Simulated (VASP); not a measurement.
# Rh (Fm-3m) in VASP: single point with LDA

Aim: the single point of Rh with LDA.

All numbers are computed with VASP 6.6.1; they aren't measurements. Logs are shortened: lines on timing, memory, paths and dates and some standing lists are left out, and cuts for length are marked.

## (1) The cell of the first run

The structure is cubic, space group Fm-3m (No. 225). The conventional cell has a = 3.754 Å, b = 3.754 Å, c = 3.754 Å, α = 90.00°, β = 90.00°, γ = 90.00°. Rh (site symmetry m-3m) has 12 Rh at 2.65 Å within 3.5 Å.

## (2) Single point, LDA

Contents of INCAR:

```
PREC = Accurate ; ENCUT = 500
EDIFF = 1E-6 ; ISMEAR = 0
SIGMA = 0.1 ; LREAL = F
LASPH = T ; NELM = 120
ALGO = Normal ; ISIF = 2
LWAVE = F ; LCHARG = T
GGA = CA ; LELF = T
LVHAR = T ; NBANDS = 14
GGA_COMPAT = F
```

Contents of KPOINTS:

```
Automatic mesh
0
Gamma
  18 18 18
```

Contents of POSCAR:

```
Rh
1.0
    0.0000000000      1.8770649721      1.8770649721
    1.8770649721      0.0000000000      1.8770649721
    1.8770649721      1.8770649721      0.0000000000
Rh
1
Direct
    0.0000000000      0.0000000000      0.0000000000
```

Potentials or basis: VASP PAW LDA potentials, release 64 (Rh_pv).

Run with:

```sh
$ cat potpaw_LDA.64/Rh_pv/POTCAR > POTCAR
$ mpirun -np 1 vasp_std > vasp.out
```

OUTCAR:

```text
PREC = Accurate
   ENCUT = 500
   EDIFF = 1E-6
   ISMEAR = 0
   LREAL = F
   LASPH = T
   NELM = 120
   ISIF = 2
   GGA = CA

 ion  position               nearest neighbor table
   1  0.000  0.000  0.000-

  LATTYP: Found a face centered cubic cell.
 ALAT       =     3.7541299442

  Lattice vectors:

 A1 = (   0.0000000000,   1.8770649721,   1.8770649721)
 A2 = (   1.8770649721,   0.0000000000,   1.8770649721)
 A3 = (   1.8770649721,   1.8770649721,   0.0000000000)

Analysis of symmetry for initial positions (statically):
=====================================================================
 Subroutine PRICEL returns:
 Original cell was already a primitive cell.

 Routine SETGRP: Setting up the symmetry group for a
 face centered cubic supercell.

 Subroutine GETGRP returns: Found 48 space group operations
 (whereof 48 operations were pure point group operations)
 out of a pool of 48 trial point group operations.

The static configuration has the point symmetry O_h .

Analysis of symmetry for dynamics (positions and initial velocities):
=====================================================================
 Subroutine PRICEL returns:
 Original cell was already a primitive cell.

 Routine SETGRP: Setting up the symmetry group for a
 face centered cubic supercell.

 Subroutine GETGRP returns: Found 48 space group operations
 (whereof 48 operations were pure point group operations)
 out of a pool of 48 trial point group operations.

The dynamic configuration has the point symmetry O_h .

 Subroutine INISYM returns: Found 48 space group operations
 (whereof 48 operations are pure point group operations),
 and found     1 'primitive' translations

----------------------------------------------------------------------------------------

                                     Primitive cell

  volume of cell :      13.2272

  direct lattice vectors                    reciprocal lattice vectors
     0.000000000  1.877064972  1.877064972    -0.266373305  0.266373305  0.266373305
     1.877064972  0.000000000  1.877064972     0.266373305 -0.266373305  0.266373305
     1.877064972  1.877064972  0.000000000     0.266373305  0.266373305 -0.266373305

  length of vectors
     2.654570741  2.654570741  2.654570741     0.461372098  0.461372098  0.461372098

  position of ions in fractional coordinates (direct lattice)
     0.000000000  0.000000000  0.000000000

  ion indices of the primitive-cell ions
   primitive index   ion index
                 1           1

----------------------------------------------------------------------------------------

 KPOINTS: Automatic mesh

Automatic generation of k-mesh.
 Grid dimensions read from file:
 generate k-points for:   18   18   18

 Generating k-lattice:

  Cartesian coordinates                     Fractional coordinates (reciprocal lattice)
    -0.014798517  0.014798517  0.014798517     0.055555556  0.000000000  0.000000000
     0.014798517 -0.014798517  0.014798517     0.000000000  0.055555556  0.000000000
     0.014798517  0.014798517 -0.014798517     0.000000000  0.000000000  0.055555556

  Length of vectors
     0.025631783  0.025631783  0.025631783

  Shift w.r.t. Gamma in fractional coordinates (k-lattice)
     0.000000000  0.000000000  0.000000000

 Subroutine IBZKPT returns following result:
 ===========================================

 Found    195 irreducible k-points:

 Following reciprocal coordinates:
            Coordinates               Weight
  0.000000  0.000000  0.000000      1.000000
  0.055556  0.000000  0.000000      8.000000
  0.111111  0.000000  0.000000      8.000000
  0.166667  0.000000  0.000000      8.000000
  0.222222  0.000000  0.000000      8.000000
  0.277778  0.000000  0.000000      8.000000
[... 16 lines left out ...]
 -0.277778  0.055556  0.000000     24.000000
 -0.222222  0.055556  0.000000     24.000000
 [... further k-points ...]
   k-points           NKPTS =    195   k-points in BZ     NKDIM =    195   number of bands    NBANDS=     14
   number of dos      NEDOS =    301   number of ions     NIONS =      1
   total plane-waves  NPLWV =   8000
   dimension x,y,z NGX =    20 NGY =   20 NGZ =   20
   dimension x,y,z NGXF=    40 NGYF=   40 NGZF=   40
   ions per type =               1
   NGX,Y,Z   is equivalent  to a cutoff of  12.53, 12.53, 12.53 a.u.
   NGXF,Y,Z  is equivalent  to a cutoff of  25.05, 25.05, 25.05 a.u.
 SYSTEM =  unknown system
   PREC   = accura    normal or accurate (medium, high low for compatibility)
   ISTART =      0    job   : 0-new  1-cont  2-samecut
   ICHARG =      2    charge: 1-file 2-atom 10-const
   ISPIN  =      1    spin polarized calculation?
   LNONCOLLINEAR =      F non collinear calculations
   LSORBIT =      F    spin-orbit coupling
   LASPH  =      T    aspherical Exc in radial PAW
   ENCUT  =  500.0 eV  36.75 Ry    6.06 a.u.   4.84  4.84  4.84*2*pi/ulx,y,z
   NELM   =    120;   NELMIN=  2; NELMDL= -5     # of ELM steps
   EDIFF  = 0.1E-05   stopping-criterion for ELM
   LREAL  =      F    real-space projection
   EDIFFG = 0.1E-04   stopping-criterion for IOM
   NSW    =      0    number of steps for IOM
   IBRION =     -1    ionic relax: 0-MD 1-quasi-New 2-CG
   NFREE  =      0    steps in history (QN), initial steepest desc. (CG)
   ISIF   =      2    stress and relaxation
   ISYM   =      2    0-nonsym 1-usesym 2-fastsym
   POTIM  = 0.5000    time-step for ionic-motion
   TEBEG  =    0.0;   TEEND  =   0.0 temperature during run
   PSTRESS=    0.0 pullay stress
   NELECT =      15.0000    total number of electrons
   NUPDOWN=      -1.0000    fix difference up-down
   EMIN   =  10.00;   EMAX   =-10.00  energy-range for DOS
   EFERMI =   0.00;   METHOD = LEGACY
   ISMEAR =     0;   SIGMA  =   0.10  broadening in eV -4-tet -1-fermi 0-gaus
   EFERMI_NEDOS =   21; number of points for ismear=-14 and -15
   IALGO  =     38    algorithm
   IMIX   =      4    mixing-type and parameters
     AMIX     =   0.40;   BMIX     =  1.00
     AMIX_MAG =   1.60;   BMIX_MAG =  1.00
  volume/ion in A,a.u.               =      13.23        89.26
  Fermi-wavevector in a.u.,A,eV,Ry     =   1.707193  3.226127 39.654286  2.914508
  Thomas-Fermi vector in A             =   2.786090
   LORBIT       =      0    0 simple, 1 ext, 2 COOP (PROOUT), +10 PAW based schemes
   GGA     = CA    functional components
   LHFCALC =     F    Hartree Fock is set to
   AEXX    =    0.0000 exact exchange contribution
   IVDW    =     0    specifies the selected vdW correction
   LEPSILON=     F    determine dielectric tensor
   LRPA    =     F    only Hartree local field effects (RPA)
 non-spin polarized calculation
 Gauss-broadening in eV      SIGMA  =   0.10
  energy-cutoff  :      500.00
  volume of cell :       13.23
 maximum number of plane-waves:       347
   NGX =  9   NGY =  9   NGZ =  9

 number of electron      15.0000002 magnetization

 Free energy of the ion-electron system (eV)
  ---------------------------------------------------
  ext. energy  EPLUGINS =         0.00000000
  ---------------------------------------------------
  free energy    TOTEN  =        -8.68684019 eV

  energy without entropy =       -8.68050400  energy(sigma->0) =       -8.68367210

 E-fermi :  12.4485     XC(G=0): -14.6000

 val. band max:       12.4405502088   @ k =   0.5000   0.2222   0.1111
 cond. band min:      12.4490820707   @ k =  -0.4444   0.3333   0.1667
 fundamental gap:      0.0085318619
 Fermi energy:        12.4484687204

 k-point     1 :       0.0000    0.0000    0.0000
  band No.  band energies     occupation
      1     -33.7961      2.00000
      2     -33.7961      2.00000
      3     -33.7961      2.00000
      4       4.1238      2.00000
      5       9.1366      2.00000
      6       9.1366      2.00000
      7       9.1366      2.00000
      8      11.3944      2.00000
      9      11.3944      2.00000
     10      28.3510      0.00000
     11      32.6705      0.00000
     12      33.9790      0.00000
     13      33.9790      0.00000
     14      33.9790      0.00000

 k-point     2 :       0.0556    0.0000    0.0000
  band No.  band energies     occupation
      1     -33.8229      2.00000
      2     -33.7997      2.00000
      3     -33.7997      2.00000
      4       4.2536      2.00000
      5       9.0770      2.00000
      6       9.1887      2.00000
      7       9.1887      2.00000
      8      11.3641      2.00000
      9      11.3641      2.00000
     10      28.5480      0.00000
     11      32.6694      0.00000
     12      33.2901      0.00000
     13      34.1750      0.00000
     14      34.1750      0.00000

 k-point     3 :       0.1111    0.0000    0.0000
  band No.  band energies     occupation
      1     -33.8994      2.00000
      2     -33.8100      2.00000
      3     -33.8100      2.00000
      4       4.6251      2.00000
      5       8.9284      2.00000
      6       9.3248      2.00000
      7       9.3248      2.00000
      8      11.2983      2.00000
      9      11.2983      2.00000
     10      29.0799      0.00000
     11      31.8424      0.00000
     12      32.6730      0.00000
     13      34.7451      0.00000
     14      34.7451      0.00000

 k-point     4 :       0.1667    0.0000    0.0000
  band No.  band energies     occupation
      1     -34.0156      2.00000
      2     -33.8256      2.00000
      3     -33.8256      2.00000
      4       5.1718      2.00000
      5       8.7868      2.00000
      6       9.4782      2.00000
      7       9.4782      2.00000
      8      11.2761      2.00000
      9      11.2761      2.00000
     10      29.7369      0.00000
     11      30.2441      0.00000
     12      32.6721      0.00000
     13      35.6341      0.00000
     14      35.6341      0.00000

 k-point     5 :       0.2222    0.0000    0.0000
  band No.  band energies     occupation
      1     -34.1565      2.00000
      2     -33.8447      2.00000
      3     -33.8447      2.00000
      4       5.7363      2.00000
      5       8.8382      2.00000
      6       9.5442      2.00000
      7       9.5442      2.00000
      8      11.4111      2.00000
      9      11.4111      2.00000
     10      28.5966      0.00000
     11      30.1618      0.00000
[... 276 lines left out ...]
 k-point    22 :      -0.3333    0.0556    0.0000
  band No.  band energies     occupation
      1     -34.4772      2.00000
      2     -33.9177      2.00000
      3     -33.8835      2.00000
      4       6.2148      2.00000
      5       9.2366      2.00000
      6       9.3504      2.00000
      7      10.3829      2.00000
      8      12.0714      2.00000
      9      12.9576      0.00000
     10      24.6375      0.00000
     11      29.0737      0.00000
     12      32.6718      0.00000
     13      34.5757      0.00000
     14      36.5615      0.00000

 k-point    23 :      -0.2778    0.0556    0.0000
  band No.  band energies     occupation
      1     -34.3507      2.00000
      2     -33.9007      2.00000
      3     -33.8633      2.00000
      4       6.2308      2.00000
      5       9.2936      2.00000
      6       9.5037      2.00000
      7       9.5275      2.00000
      8      11.5697      2.00000
      9      12.3861      1.62255
     10      26.4298      0.00000
     11      29.8070      0.00000
     12      32.6718      0.00000
     13      35.5002      0.00000
     14      37.8308      0.00000

 k-point    24 :      -0.2222    0.0556    0.0000
  band No.  band energies     occupation
      1     -34.2086      2.00000
      2     -33.8798      2.00000
      3     -33.8426      2.00000
      4       5.9959      2.00000
      5       8.7851      2.00000
      6       9.5590      2.00000
      7       9.6127      2.00000
      8      11.1739      2.00000
      9      11.9069      2.00000
     10      28.1314      0.00000
     11      30.2703      0.00000
     12      32.6719      0.00000
     13      35.7155      0.00000
     14      37.5302      0.00000

 [... further k-points ...]

------------------------ aborting loop because EDIFF is reached ----------------------------------------

  FORCE on cell =-STRESS in cart. coord.  units (eV):
  Direction    XX          YY          ZZ          XY          YZ          ZX
  --------------------------------------------------------------------------------------
  -------------------------------------------------------------------------------------
  Total        0.0708707      0.0708707      0.0708707      0.0000000     -0.0000000      0.0000000
  in kB        8.5843924      8.5843924      8.5843924      0.0000000     -0.0000000      0.0000000
  external PRESSURE =       8.5843924 kB  Pullay stress =       0.0000000 kB

 VOLUME and BASIS-vectors are now :
 -----------------------------------------------------------------------------
  energy-cutoff  :      500.00
  volume of cell :       13.23
      direct lattice vectors                 reciprocal lattice vectors
     0.000000000  1.877064972  1.877064972    -0.266373305  0.266373305  0.266373305
     1.877064972  0.000000000  1.877064972     0.266373305 -0.266373305  0.266373305
     1.877064972  1.877064972  0.000000000     0.266373305  0.266373305 -0.266373305

 POSITION                                       TOTAL-FORCE (eV/Angst)
 -----------------------------------------------------------------------------------
      0.00000      0.00000      0.00000        -0.000000      0.000000      0.000000
 -----------------------------------------------------------------------------------
    total drift:                                0.000000      0.000000      0.000000

  FREE ENERGIE OF THE ION-ELECTRON SYSTEM (eV)
  ---------------------------------------------------
  free  energy   TOTEN  =        -8.6868401949 eV

  energy  without entropy=       -8.6805039957  energy(sigma->0) =       -8.68367210
```

Wall time 24 s (1 thread of Intel Xeon 8481C, shared host); peak memory 0.14 GiB.

Results:

- Free energy: -8.6868 eV
- Pressure: 0.9 GPa
- Band gap on the k mesh: zero (an odd number of electrons rules out a gap without spin polarisation)

Levels at points of the mesh, in eV from the Fermi level:
| k point | band 5 | band 6 | band 7 | band 8 | band 9 | band 10 |
| --- | --- | --- | --- | --- | --- | --- |
| (0.00, 0.00, 0.00) | -3.31 | -3.31 | -3.31 | -1.05 | -1.05 | 15.90 |
| (0.50, 0.00, 0.00) | -3.39 | -3.39 | 0.61 | 0.61 | 0.65 | 8.98 |
| (0.50, 0.50, 0.00) | -6.36 | 0.60 | 1.05 | 1.05 | 3.25 | 12.74 |
